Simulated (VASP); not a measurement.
Crystal: AlB2N3.

```
Al B N
1.0
     2.59105    0.00000    0.00000
    -1.29553    2.24392    0.00000
     0.00000    0.00000   21.29671
Al B N
2 4 6
Direct
  0.00000 0.00000 0.25000
  0.00000 0.00000 0.75000
  0.00000 0.00000 0.91667
  0.00000 0.00000 0.58333
  0.00000 0.00000 0.08333
  0.00000 0.00000 0.41667
  0.66667 0.33333 0.75000
  0.66667 0.33333 0.08333
  0.66667 0.33333 0.41667
  0.33333 0.66667 0.91667
  0.33333 0.66667 0.25000
  0.33333 0.66667 0.58333
```

| Item | Value |
| --- | --- |
| Program | VASP 6.6.1 |
| Task | relaxation of cell and atoms |
| Functional | PBE |
| Potentials or basis | VASP PAW PBE potentials, release 64 (Al, B_h, N_h) |
| Cutoff | 1330 eV |
| k mesh | 6 × 6 × 1 |
| Occupations | gaussian, width 0.1 eV |
| Spin | no spin polarisation |

At the start: pressure 46.9 GPa; volume 10.32 Å³/atom.

Q: How do energy, volume and symmetry change on relaxing?

A: Over 11 steps the energy falls by 288.7 meV/atom and the volume is 13.24 Å³/atom (+28.3 %); space group P6_3/mmc (No. 194, to 0.1 Å) before and after.

The path:
```csv
step,energy change (eV),largest force (eV/Å),pressure (GPa),volume (Å³)
1,0.0000,0.0233,46.86,123.82
2,5.5105,0.0090,-34.78,183.97
3,-3.3466,0.0186,-3.31,143.90
4,-3.3845,0.0190,-0.24,142.10
5,-3.3859,0.0191,0.49,141.68
6,-3.3918,0.0101,0.46,142.33
7,-3.4073,0.0433,0.38,144.29
8,-3.4297,0.1124,0.26,148.19
9,-3.4491,0.2601,0.11,156.01
10,-3.4558,0.1874,0.10,156.83
11,-3.4649,0.0022,0.09,158.88
```

Final structure:
```cif
data_structure
_symmetry_space_group_name_H-M 'P 1'
_symmetry_Int_Tables_number 1
_cell_length_a 2.7697
_cell_length_b 2.7697
_cell_length_c 23.9148
_cell_angle_alpha 90.000
_cell_angle_beta 90.000
_cell_angle_gamma 120.000
_cell_volume 158.88
loop_
_atom_site_label
_atom_site_type_symbol
_atom_site_fract_x
_atom_site_fract_y
_atom_site_fract_z
_atom_site_occupancy
Al1 Al 0.00000 0.00000 0.25000 1
Al2 Al 0.00000 0.00000 0.75000 1
B1 B 0.00000 0.00000 0.91711 1
B2 B 0.00000 0.00000 0.58289 1
B3 B 0.00000 0.00000 0.08289 1
B4 B 0.00000 0.00000 0.41711 1
N1 N 0.66667 0.33333 0.75000 1
N2 N 0.66667 0.33333 0.08287 1
N3 N 0.66667 0.33333 0.41713 1
N4 N 0.33333 0.66667 0.91713 1
N5 N 0.33333 0.66667 0.25000 1
N6 N 0.33333 0.66667 0.58287 1
```

Caveat: the k points lie up to 0.44 Å⁻¹ apart in the final cell; the volume moved by over 15 % at a fixed basis, so the end points are rough.

Cost: the PBE cell relaxation behind this (12 atoms in its input) needed 11 min on one MPI rank of Intel Xeon 6975P-C (Granite Rapids). Command: `mpirun -np 1 vasp_std > vasp.out`. The host was shared with other jobs.
